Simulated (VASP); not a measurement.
A run of VASP 6.6.1 is set up as follows.

The input INCAR:

```
PREC = Accurate ; ENCUT = 510
EDIFF = 1E-6 ; ISMEAR = -1
SIGMA = 0.02 ; LREAL = F
LASPH = T ; NELM = 120
ALGO = Normal ; ISIF = 2
LWAVE = F ; LCHARG = T
GGA = PE ; LELF = T
LVHAR = T ; NBANDS = 21
GGA_COMPAT = F
```

KPOINTS

```
Automatic mesh
0
Gamma
  8 8 8
```

The input POSCAR:

```
GaAs
1.0
    0.0548412017      2.8312645952      2.8312645952
    2.8312645952      0.0548412017      2.8312645952
    2.8312645952      2.8312645952      0.0548412017
Ga As
1 1
Direct
    0.0013142805      0.0013142805      0.0013142805
    0.2486857195      0.2486857195      0.2486857195
```

Potentials or basis: VASP PAW PBE potentials, release 64 (Ga_d, As_d).

Launch:

```sh
$ cat potpaw_PBE.64/Ga_d/POTCAR potpaw_PBE.64/As_d/POTCAR > POTCAR
$ mpirun -np 1 vasp_std > vasp.out
```

Problem. Estimate the band gap on the k mesh.

Solution. 0.59 eV.

Problem. Estimate the pressure.

Solution. 5.2 GPa.

Problem. What does it give for the largest force?

Solution. 0.026 eV/Å.

Forces on the atoms (eV/Å):
```
Ga   0.015  0.015  0.015
As  -0.015 -0.015 -0.015
```

Caveat: the cell differs from its parent crystal (epitaxial 111 strain -2.0%); the cell stands under pressure; semilocal functionals underestimate gaps, and a narrow one can read as zero. A k mesh can miss the band edges.

The PBE single point behind this (2 atoms in its input) took 32 s of wall time on one MPI rank of AMD EPYC 9R45 (Zen 5). The host was shared with other jobs, which can slow a run.
